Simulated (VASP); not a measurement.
Wanted: the native input for a VASP 6.6.1 run.

| Property | Result |
| --- | --- |
| Task | relaxation of shape and atoms at fixed volume |
| Functional | PBE |
| Potentials or basis | VASP PAW PBE potentials, release 64 (Ra_sv, P, Cl) |
| Cutoff | 500 eV |
| k mesh | 6 × 6 × 6 |
| Occupations | gaussian, width 0.05 eV |
| Spin | no spin polarisation |
| Dipole correction | no |
| Further INCAR settings | ALGO = Normal; EDIFF = 1e-07; IBRION = 2; EDIFFG = -0.01; NSW = 60; ISIF = 4 |

The structure of Ra2PCl lies in POSCAR:

```
Ra2PCl
1.0
    2.3955060636      1.3830460706      7.9213001413
   -2.3955060636      1.3830460706      7.9213001413
    0.0000000000     -2.7660921413      7.9213001413
Ra P Cl
2 1 1
Direct
    0.2401319441      0.2401319441      0.2401319441
    0.7598680559      0.7598680559      0.7598680559
    0.5000000000      0.5000000000      0.5000000000
    0.0000000000      0.0000000000      0.0000000000
```

These files were run (other wordings do the same):

INCAR

```
SYSTEM = Ra2PCl
  PREC = Accurate
  ENCUT = 500
  EDIFF = 1E-7
  ISMEAR = 0
  SIGMA = 0.05
  LREAL = .False.
  LASPH = .True.
  NELM = 120
  ALGO = Normal
  ISIF = 4
  LWAVE = .False.
  LCHARG = .False.
  GGA = PE
  IBRION = 2
  NSW = 60
  EDIFFG = -0.01
  GGA_COMPAT = .False.
  NELMIN = 4
```

KPOINTS

```
regular mesh
0
Gamma
  6 6 6
  0 0 0
```

Potentials or basis: VASP PAW PBE potentials, release 64 (Ra_sv, P, Cl).

The run is started by

```sh
$ cat potpaw_PBE.64/Ra_sv/POTCAR potpaw_PBE.64/P/POTCAR potpaw_PBE.64/Cl/POTCAR > POTCAR
$ mpirun -np 1 vasp_std > vasp.out
```

Results of the run:

```yaml
Energy_gained_by_relaxing: 0.1 meV/atom
Ionic_steps: 3
Pressure_after_relaxing: 0.0 GPa
Band_gap_on_the_k_mesh: 1.34 eV (least direct gap 1.35 eV)
```

Caveat: spin-orbit coupling is left out, which moves the levels of the heavy elements.

Run time: 20 min on 1 thread of Intel Xeon 8259CL, with other jobs on the host, peak memory 0.65 GiB.
